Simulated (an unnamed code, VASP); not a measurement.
One calculation of SnO2, two programs

```
Sn O
1.0
     1.80231    1.04056    5.48762
    -1.80231    1.04056    5.48762
     0.00000   -2.08113    5.48762
Sn O
1 2
Direct
  0.20010 0.20010 0.20010
  0.49187 0.49187 0.49187
  0.33333 0.33333 0.33333
```

Alike in both runs: task relaxation of cell and atoms; functional PBE; dispersion D3(BJ); k mesh 6 × 6 × 6; occupations gaussian, width 0.1 eV; no spin polarisation.

|  | VASP | unnamed code |
| --- | --- | --- |
| version | VASP 6.6.1 | unnamed code |
| potentials or method | VASP PAW PBE potentials, release 64 (Sn_d, O) | scalar-relativistic, plane waves, PAW |
| plane-wave cutoff (eV) | 600 | 420 |
| valence electrons in the cell | 26 | 26 |

```tsv
	VASP	unnamed code	unnamed code less VASP
gap on the k mesh at the Fermi level, each at its own relaxed structure (eV)	none	none	-
relaxed volume (Å³/atom)	18.01	18.15	+0.137
relaxed length of the cell vector where the two differ most in proportion (Å)	5.557	5.586	+0.0297
```

A gap of «none» marks a metal or a gap that the smearing closes.

Cost of the runs:

- unnamed code: 39 s of wall time on 1 thread of an AMD EPYC (Zen 3), started by `dft run input.yaml --threads 1 --pin off --max-ram 2560MiB --backend cpu --events-out ev --progress --plain --runs-dir out`.

Each run was timed once on a host shared with other jobs, which can slow it. The unnamed code's time covers its whole relaxation, of 7 steps. The unnamed code was a development build. These times show the scale of the cost.
